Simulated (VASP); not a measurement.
# WS2 (m.a) in VASP: single point with PBEsol+D4

Aim: the single point of WS2 (m.a) with PBEsol+D4.

Everything below comes from runs of VASP 6.6.1. Logs are shortened: lines on timing, memory, paths and dates and some standing lists are left out, and cuts for length are marked.

**1. The cell of the first run**

The cell holds a slab with vacuum, 3 atoms: a = 3.160 Å, b = 3.160 Å, c = 24.540 Å, α = 90.00°, β = 90.00°, γ = 120.00°.

**2. Single point, PBEsol+D4**

File INCAR:

```
PREC = Accurate ; ENCUT = 400
EDIFF = 1E-6 ; ISMEAR = 0
SIGMA = 0.04 ; LREAL = False
LASPH = True ; NELM = 120
ALGO = Normal ; ISIF = 2
LWAVE = False ; LCHARG = True
LDIPOL = True ; IDIPOL = 3
DIPOL = 0.5 0.5 0.376 ; GGA = PS
IVDW = 13 ; LELF = True
LVHAR = True ; LVACPOTAV = True
NBANDS = 20 ; GGA_COMPAT = False
NELMDL = -8
```

File KPOINTS:

```
regular mesh
0
Gamma
  12 12 1
```

File POSCAR:

```
WS2
1.0
    3.1601063267      0.0000000000      0.0000000000
   -1.5800531634      2.7367323575      0.0000000000
    0.0000000000      0.0000000000     24.5400000000
S W
2 1
Direct
    0.6666666667      0.3333333333      0.3127442064
    0.6666666667      0.3333333333      0.4398242779
    0.3333333333      0.6666666667      0.3762788747
```

Potentials or basis: VASP PAW PBE potentials, release 64 (S, W_sv).

Run with:

```sh
> cat potpaw_PBE.64/S/POTCAR potpaw_PBE.64/W_sv/POTCAR > POTCAR
> mpirun -np 1 vasp_std > vasp.out
```

OUTCAR:

```text
PREC = Accurate
   ENCUT = 400
   EDIFF = 1E-6
   ISMEAR = 0
   LREAL = False
   LASPH = True
   NELM = 120
   ISIF = 2
   GGA = PS
   IVDW = 13
   NELMDL = -8

 ion  position               nearest neighbor table
   1  0.667  0.333  0.313-   3 2.40   3 2.40   3 2.40
   2  0.667  0.333  0.440-   3 2.40   3 2.40   3 2.40
   3  0.333  0.667  0.376-   1 2.40   1 2.40   1 2.40   2 2.40   2 2.40   2 2.40

  LATTYP: Found a hexagonal cell.
 ALAT       =     3.1601063267
 C/A-ratio  =     7.7655614916

  Lattice vectors:

 A1 = (   3.1601063267,   0.0000000000,   0.0000000000)
 A2 = (  -1.5800531634,   2.7367323575,   0.0000000000)
 A3 = (   0.0000000000,   0.0000000000,  24.5400000000)

Analysis of symmetry for initial positions (statically):
=====================================================================
 Subroutine PRICEL returns:
 Original cell was already a primitive cell.

 Routine SETGRP: Setting up the symmetry group for a
 hexagonal supercell.

 Subroutine GETGRP returns: Found  6 space group operations
 (whereof  6 operations were pure point group operations)
 out of a pool of 24 trial point group operations.

The static configuration has the point symmetry C_3v.

Analysis of symmetry for dynamics (positions and initial velocities):
=====================================================================
 Subroutine PRICEL returns:
 Original cell was already a primitive cell.

 Routine SETGRP: Setting up the symmetry group for a
 hexagonal supercell.

 Subroutine GETGRP returns: Found  6 space group operations
 (whereof  6 operations were pure point group operations)
 out of a pool of 24 trial point group operations.

The dynamic configuration has the point symmetry C_3v.

 Subroutine INISYM returns: Found  6 space group operations
 (whereof  6 operations are pure point group operations),
 and found     1 'primitive' translations

----------------------------------------------------------------------------------------

                                     Primitive cell

  volume of cell :     212.2309

  direct lattice vectors                    reciprocal lattice vectors
     3.160106327  0.000000000  0.000000000     0.316445049  0.182699634  0.000000000
    -1.580053163  2.736732358  0.000000000     0.000000000  0.365399268  0.000000000
     0.000000000  0.000000000 24.540000000     0.000000000  0.000000000  0.040749796

  length of vectors
     3.160106327  3.160106327 24.540000000     0.365399268  0.365399268  0.040749796

  position of ions in fractional coordinates (direct lattice)
     0.666666667  0.333333333  0.312744206
     0.666666667  0.333333333  0.439824278
     0.333333333  0.666666667  0.376278875

  ion indices of the primitive-cell ions
   primitive index   ion index
                 1           1
                 2           2
                 3           3

----------------------------------------------------------------------------------------

 KPOINTS: regular mesh

Automatic generation of k-mesh.
 Grid dimensions read from file:
 generate k-points for:   12   12    1

 Generating k-lattice:

  Cartesian coordinates                     Fractional coordinates (reciprocal lattice)
     0.026370421  0.015224969  0.000000000     0.083333333  0.000000000  0.000000000
     0.000000000  0.030449939  0.000000000     0.000000000  0.083333333  0.000000000
     0.000000000  0.000000000  0.040749796     0.000000000  0.000000000  1.000000000

  Length of vectors
     0.030449939  0.030449939  0.040749796

  Shift w.r.t. Gamma in fractional coordinates (k-lattice)
     0.000000000  0.000000000  0.000000000

 Subroutine IBZKPT returns following result:
 ===========================================

 Found     19 irreducible k-points:

 Following reciprocal coordinates:
            Coordinates               Weight
  0.000000  0.000000  0.000000      1.000000
  0.083333  0.000000  0.000000      6.000000
  0.166667  0.000000  0.000000      6.000000
  0.250000 -0.000000  0.000000      6.000000
  0.333333  0.000000  0.000000      6.000000
  0.416667  0.000000  0.000000      6.000000
[... 11 lines left out ...]
  0.333333  0.250000  0.000000     12.000000
  0.333333  0.333333  0.000000      2.000000
   k-points           NKPTS =     19   k-points in BZ     NKDIM =     19   number of bands    NBANDS=     20
   number of dos      NEDOS =    301   number of ions     NIONS =      3
   total plane-waves  NPLWV =  92160
   dimension x,y,z NGX =    24 NGY =   24 NGZ =  160
   dimension x,y,z NGXF=    48 NGYF=   48 NGZF=  320
   ions per type =               2   1
   NGX,Y,Z   is equivalent  to a cutoff of  12.63, 12.63, 10.84 a.u.
   NGXF,Y,Z  is equivalent  to a cutoff of  25.25, 25.25, 21.68 a.u.
 SYSTEM =  unknown system
   PREC   = accura    normal or accurate (medium, high low for compatibility)
   ISTART =      0    job   : 0-new  1-cont  2-samecut
   ICHARG =      2    charge: 1-file 2-atom 10-const
   ISPIN  =      1    spin polarized calculation?
   LNONCOLLINEAR =      F non collinear calculations
   LSORBIT =      F    spin-orbit coupling
   LASPH  =      T    aspherical Exc in radial PAW
   ENCUT  =  400.0 eV  29.40 Ry    5.42 a.u.   5.15  5.15 40.02*2*pi/ulx,y,z
   NELM   =    120;   NELMIN=  2; NELMDL= -8     # of ELM steps
   EDIFF  = 0.1E-05   stopping-criterion for ELM
   LREAL  =      F    real-space projection
   EDIFFG = 0.1E-04   stopping-criterion for IOM
   NSW    =      0    number of steps for IOM
   IBRION =     -1    ionic relax: 0-MD 1-quasi-New 2-CG
   NFREE  =      0    steps in history (QN), initial steepest desc. (CG)
   ISIF   =      2    stress and relaxation
   ISYM   =      2    0-nonsym 1-usesym 2-fastsym
   POTIM  = 0.5000    time-step for ionic-motion
   TEBEG  =    0.0;   TEEND  =   0.0 temperature during run
   PSTRESS=    0.0 pullay stress
   NELECT =      26.0000    total number of electrons
   NUPDOWN=      -1.0000    fix difference up-down
   EMIN   =  10.00;   EMAX   =-10.00  energy-range for DOS
   EFERMI =   0.00;   METHOD = LEGACY
   ISMEAR =     0;   SIGMA  =   0.04  broadening in eV -4-tet -1-fermi 0-gaus
   EFERMI_NEDOS =   21; number of points for ismear=-14 and -15
   IALGO  =     38    algorithm
   IMIX   =      4    mixing-type and parameters
     AMIX     =   0.40;   BMIX     =  1.00
     AMIX_MAG =   1.60;   BMIX_MAG =  1.00
  volume/ion in A,a.u.               =      70.74       477.40
  Fermi-wavevector in a.u.,A,eV,Ry     =   0.813073  1.536486  8.994653  0.661088
  Thomas-Fermi vector in A             =   1.922732
   LORBIT       =      0    0 simple, 1 ext, 2 COOP (PROOUT), +10 PAW based schemes
   GGA     = PS    functional components
   LHFCALC =     F    Hartree Fock is set to
   AEXX    =    0.0000 exact exchange contribution
   IVDW    =    13    specifies the selected vdW correction
   LEPSILON=     F    determine dielectric tensor
   LRPA    =     F    only Hartree local field effects (RPA)
 non-spin polarized calculation
 Gauss-broadening in eV      SIGMA  =   0.04
  energy-cutoff  :      400.00
  volume of cell :      212.23
 maximum number of plane-waves:      3877
 NGX is ok and might be reduce to    24
   NGX = 11   NGY = 11   NGZ = 81

 dipolmoment           0.000000      0.000000      0.000005 electrons x Angstroem

 number of electron      25.9999997 magnetization

 dipolmoment           0.000000      0.000000     -0.000006 electrons x Angstroem

 Free energy of the ion-electron system (eV)
  ---------------------------------------------------
  ext. energy  EPLUGINS =         0.00000000
  ---------------------------------------------------
  free energy    TOTEN  =       -25.24572567 eV

  energy without entropy =      -25.24572567  energy(sigma->0) =      -25.24572567

 E-fermi :  -2.4249     XC(G=0):  -3.1833

 val. band max:       -2.6044246379   @ k =   0.3333   0.3333   0.0000
 cond. band min:      -0.7359664387   @ k =   0.3333   0.3333   0.0000
 fundamental gap:      1.8684581992
 Fermi energy:        -2.4248925151

 k-point     1 :       0.0000    0.0000    0.0000
  band No.  band energies     occupation
      1     -76.5188      2.00000
      2     -40.7861      2.00000
      3     -40.6091      2.00000
      4     -40.6091      2.00000
      5     -17.4571      2.00000
      6     -15.7475      2.00000
[... 12 lines left out ...]
     19       2.8475      0.00000
     20       3.0298      0.00000

 k-point     2 :       0.0833    0.0000    0.0000
  band No.  band energies     occupation
      1     -76.5176      2.00000
      2     -40.7816      2.00000
      3     -40.6341      2.00000
      4     -40.6149      2.00000
      5     -17.3379      2.00000
      6     -15.7046      2.00000
[... 12 lines left out ...]
     19       2.9871      0.00000
     20       3.3274      0.00000

 k-point     3 :       0.1667    0.0000    0.0000
  band No.  band energies     occupation
      1     -76.5141      2.00000
      2     -40.7692      2.00000
      3     -40.7018      2.00000
      4     -40.6306      2.00000
      5     -16.9981      2.00000
      6     -15.5827      2.00000
[... 12 lines left out ...]
     19       3.3929      0.00000
     20       3.8484      0.00000

 k-point     4 :       0.2500   -0.0000    0.0000
  band No.  band energies     occupation
      1     -76.5094      2.00000
      2     -40.7932      2.00000
      3     -40.7523      2.00000
      4     -40.6521      2.00000
      5     -16.4925      2.00000
      6     -15.4033      2.00000
[... 314 lines left out ...]
 k-point    18 :       0.3333    0.2500    0.0000
  band No.  band energies     occupation
      1     -76.4983      2.00000
      2     -40.9093      2.00000
      3     -40.8002      2.00000
      4     -40.7121      2.00000
      5     -14.9959      2.00000
      6     -14.8525      2.00000
[... 12 lines left out ...]
     19       5.2121      0.00000
     20       6.5801      0.00000

 k-point    19 :       0.3333    0.3333    0.0000
  band No.  band energies     occupation
      1     -76.4977      2.00000
      2     -40.8808      2.00000
      3     -40.8440      2.00000
      4     -40.7098      2.00000
      5     -14.8976      2.00000
      6     -14.8083      2.00000
[... 12 lines left out ...]
     19       4.5492      0.00000
     20       6.7718      0.00000

------------------------ aborting loop because EDIFF is reached ----------------------------------------

  DFT-D4 for vdW energy calculation

  Edisp (eV):   -0.51630

  FORCE on cell =-STRESS in cart. coord.  units (eV):
  Direction    XX          YY          ZZ          XY          YZ          ZX
  --------------------------------------------------------------------------------------
  -------------------------------------------------------------------------------------
  Total      -0.87983    -0.87983     0.06033     0.00000     0.00000    -0.00000
  in kB      -6.64203    -6.64203     0.45541     0.00000     0.00000    -0.00000
  external pressure =       -4.28 kB  Pullay stress =        0.00 kB

 VOLUME and BASIS-vectors are now :
 -----------------------------------------------------------------------------
  energy-cutoff  :      400.00
  volume of cell :      212.23
      direct lattice vectors                 reciprocal lattice vectors
     3.160106327  0.000000000  0.000000000     0.316445049  0.182699634  0.000000000
    -1.580053163  2.736732358  0.000000000     0.000000000  0.365399268  0.000000000
     0.000000000  0.000000000 24.540000000     0.000000000  0.000000000  0.040749796

 POSITION                                       TOTAL-FORCE (eV/Angst)
 -----------------------------------------------------------------------------------
      1.58005      0.91224      7.67474         0.000000      0.000000     -0.027777
      1.58005      0.91224     10.79329        -0.000000      0.000000      0.023383
     -0.00000      1.82449      9.23388         0.000000     -0.000000      0.004394
 -----------------------------------------------------------------------------------
    total drift:                                0.000000      0.000000     -0.000010

  FREE ENERGIE OF THE ION-ELECTRON SYSTEM (eV)
  ---------------------------------------------------
  free  energy   TOTEN  =       -25.7620262044 eV

  energy  without entropy=      -25.7620262044  energy(sigma->0) =      -25.76202620

 vacuum level on the upper side and lower side of the slab         3.127         3.127
```

Wall time 2.6 min (1 thread of AMD EPYC 7R43 (Zen 3), shared host); peak memory 0.25 GiB.

What came out:

```
Free energy                : -25.7620 eV
Largest force              : 0.028 eV/Å
Band gap on the k mesh     : 1.87 eV, direct
Dispersion energy per atom : -0.172 eV
```

Forces on the atoms (eV/Å):
```
S    0.000  0.000 -0.028
S    0.000  0.000  0.023
W    0.000  0.000  0.004
```

Levels at points of the mesh, in eV from the valence-band top:
```
           k point  band 11  band 12  band 13  band 14  band 15  band 16
(0.00, 0.00, 0.00)    -1.61    -1.61    -0.06     2.96     2.96     3.16
(0.50, 0.00, 0.00)    -2.13    -1.23    -0.94     2.94     3.40     4.10
```

Caveat: the PAW data sets were made with another functional, which shifts forces and pressure a little; spin-orbit coupling is left out, which moves the levels of the heavy elements.
